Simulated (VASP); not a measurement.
# CoO (I4/mmm) in VASP: a series of runs, part 2 of 2

VASP 6.6.1.

## Step 6: Single point, PBE+U

This run uses another cell than the first one, of 9.58 Å³/atom.

File INCAR:

```
PREC     = Accurate       # precision mode
ENCUT    = 520            # plane-wave cutoff, eV
EDIFF    = 1E-7           # SCF threshold, eV
ISMEAR   = 0              # smearing method
SIGMA    = 0.02           # smearing width, eV
LREAL    = False          # projectors in reciprocal space
LASPH    = True           # aspherical terms in the spheres
NELM     = 150            # most SCF steps
ALGO     = Normal         # electronic algorithm
ISIF     = 2              # what is computed and relaxed
LWAVE    = False          # write WAVECAR
LCHARG   = True           # write CHGCAR
LMAXMIX  = 4              # l up to which the mixer works
LDAU     = True           # DFT+U
LDAUTYPE = 2            
LDAUL    = 2 -1           # shell
LDAUU    = 3.32 0         # U, eV
LDAUJ    = 0 0          
LDAUPRINT= 1            
GGA      = PE             # functional
LELF     = True           # ELF
LVHAR    = True         
NBANDS   = 14             # bands
```

File KPOINTS:

```
regular mesh
0
Gamma
  12 12 12
```

File POSCAR:

```
CoO
1.0
   -1.5080001529      1.5080001529      2.1072499549
    1.5080001529     -1.5080001529      2.1072499549
    1.5080001529      1.5080001529     -2.1072499549
Co O
1 1
Direct
    0.0000000000      0.0000000000      0.0000000000
    0.5000000000      0.5000000000      0.0000000000
```

Potentials or basis: VASP PAW PBE potentials, release 64 (Co, O).

Launch:

```
$ cat potpaw_PBE.64/Co/POTCAR potpaw_PBE.64/O/POTCAR > POTCAR
$ mpirun -np 1 vasp_std > vasp.out
```

OUTCAR:

```text
PREC = Accurate
   ENCUT = 520
   EDIFF = 1E-7
   ISMEAR = 0
   LREAL = False
   LASPH = True
   NELM = 150
   ISIF = 2
   GGA = PE

 ion  position               nearest neighbor table
   1  0.000  0.000  0.000-   2 2.11   2 2.11   2 2.13   2 2.13   2 2.13   2 2.13
   2  0.500  0.500  0.000-   1 2.11   1 2.11   1 2.13   1 2.13   1 2.13   1 2.13

  LATTYP: Found a body centered tetragonal cell.
 ALAT       =     3.0160003058
 C/A-ratio  =     1.3973804650

  Lattice vectors:

 A1 = (  -1.5080001529,   1.5080001529,   2.1072499549)
[... 624 lines left out ...]
     10      14.0772      0.00000
     11      18.0848      0.00000
     12      20.4533      0.00000
     13      22.9900      0.00000
     14      27.0345      0.00000

 [... further k-points ...]
[... 5 lines left out ...]
  --------------------------------------------------------------------------------------
  -------------------------------------------------------------------------------------
  Total       -2.2567516     -2.2567516     -2.2520876      0.0000000      0.0000000     -0.0000000
  in kB     -188.6320651   -188.6320651   -188.2422223      0.0000000      0.0000000     -0.0000000
  external PRESSURE =    -188.5021175 kB  Pullay stress =       0.0000000 kB

 VOLUME and BASIS-vectors are now :
 -----------------------------------------------------------------------------
  energy-cutoff  :      520.00
  volume of cell :       19.17
      direct lattice vectors                 reciprocal lattice vectors
    -1.508000153  1.508000153  2.107249955     0.000000000  0.331564953  0.237276076
     1.508000153 -1.508000153  2.107249955     0.331564953  0.000000000  0.237276076
     1.508000153  1.508000153 -2.107249955     0.331564953  0.331564953  0.000000000

 POSITION                                       TOTAL-FORCE (eV/Angst)
 -----------------------------------------------------------------------------------
      0.00000      0.00000      0.00000         0.000000      0.000000      0.000000
      0.00000      0.00000      2.10725        -0.000000     -0.000000      0.000000
 -----------------------------------------------------------------------------------
    total drift:                               -0.000000      0.000000     -0.000000

  FREE ENERGIE OF THE ION-ELECTRON SYSTEM (eV)
  ---------------------------------------------------
  free  energy   TOTEN  =       -10.4781629534 eV

  energy  without entropy=      -10.4775521804  energy(sigma->0) =      -10.47785757
```

OSZICAR:

```text
N       E                     dE             d eps       ncg     rms          rms(c)
DAV:   1     0.822581508786E+02    0.82258E+02   -0.70519E+03  4636   0.123E+03
DAV:   2    -0.626574738465E+01   -0.88524E+02   -0.78074E+02  5134   0.254E+02
DAV:   3    -0.110720204813E+02   -0.48063E+01   -0.46579E+01  5038   0.672E+01
DAV:   4    -0.111274780596E+02   -0.55458E-01   -0.55391E-01  5194   0.708E+00
DAV:   5    -0.111290056265E+02   -0.15276E-02   -0.15275E-02  5324   0.122E+00    0.121E+01
DAV:   6    -0.113879556609E+02   -0.25895E+00   -0.13358E+01  4662   0.612E+01    0.129E+01
DAV:   7    -0.102079750184E+02    0.11800E+01   -0.79828E+00  4614   0.547E+01    0.480E+00
DAV:   8    -0.104231321485E+02   -0.21516E+00   -0.35270E-01  4766   0.118E+01    0.158E+00
DAV:   9    -0.104783877694E+02   -0.55256E-01   -0.71214E-02  6030   0.376E+00    0.368E-01
DAV:  10    -0.104780244749E+02    0.36329E-03   -0.10428E-02  5828   0.192E+00    0.152E-01
DAV:  11    -0.104782669736E+02   -0.24250E-03   -0.71728E-04  5158   0.444E-01    0.882E-02
DAV:  12    -0.104781570094E+02    0.10996E-03   -0.32155E-04  6250   0.342E-01    0.914E-03
DAV:  13    -0.104781639625E+02   -0.69532E-05   -0.48823E-05  5736   0.804E-02    0.133E-02
DAV:  14    -0.104781632448E+02    0.71776E-06   -0.18225E-06  6184   0.228E-02    0.711E-03
DAV:  15    -0.104781630367E+02    0.20805E-06   -0.19397E-06  5124   0.353E-02    0.175E-03
DAV:  16    -0.104781629534E+02    0.83298E-07   -0.30280E-07  4432   0.539E-03
   1 F= -.10478163E+02 E0= -.10477858E+02  d E =-.610773E-03
```

stdout:

```text
POSCAR found type information on POSCAR CoO
 POSCAR found :  2 types and       2 ions
 scaLAPACK will be used
 LDA part: xc-table for (Slater+PW92), standard interpolation
 POSCAR, INCAR and KPOINTS ok, starting setup
 FFT: planning ... GRIDC
 FFT: planning ... GRID_SOFT
 FFT: planning ... GRID
 WAVECAR not read
 entering main loop
```

Run time: 24 s. Hardware: 1 thread of Intel Xeon 6975P-C (Granite Rapids), shared host; peak memory 0.17 GiB.

What came out:

```yaml
Free_energy: -10.4782 eV
Pressure: -18.9 GPa
Band_gap_on_the_k_mesh: zero (an odd number of electrons rules out a gap without spin polarisation)
```

Eigenvalues of the final occupation matrices:
```csv
site,spin,trace,eigenvalues
site 1 d,1,3.69,0.39 0.42 0.96 0.96 0.96
site 1 d,2,3.69,0.39 0.42 0.96 0.96 0.96
```

Caveat: the cell stands under tension; an odd number of electrons without spin polarisation forces a metal; a magnetic or distorted state may lie lower; the run has no spin polarisation; U without spin polarisation on a metal has little footing. Spin polarisation is off, so any magnetic state and its effect on volume and gap are missing.

## Step 7: Overview

```tsv
cell	gap on the mesh (eV)	pressure (GPa)
a = 2.783 Å, angles 119.6, 119.6, 90.7°, 2 atoms	none	31.4
a = 2.851 Å, angles 119.6, 119.6, 90.7°, 2 atoms	none	9.3
a = 2.916 Å, angles 119.6, 119.6, 90.7°, 2 atoms	none	-5.5
a = 2.958 Å, angles 119.6, 119.6, 90.7°, 2 atoms	none	-12.9
a = 2.998 Å, angles 119.6, 119.6, 90.7°, 2 atoms	none	-18.9
```

Alike in all rows: task single point; level PBE+U; potentials or basis VASP PAW PBE potentials, release 64 (Co, O); no spin polarisation; Co d U = 3.32 eV; k mesh 12 × 12 × 12; cutoff (eV) 520; smearing gaussian 0.02 eV.

Caveats: an odd number of electrons without spin polarisation forces a metal; a magnetic or distorted state may lie lower; the run has no spin polarisation; U without spin polarisation on a metal has little footing; the cell stands under tension (at least some runs); the cell stands under pressure (at least some runs).

Total energies depend on the potentials used, so only differences within one code and one set of settings carry meaning.
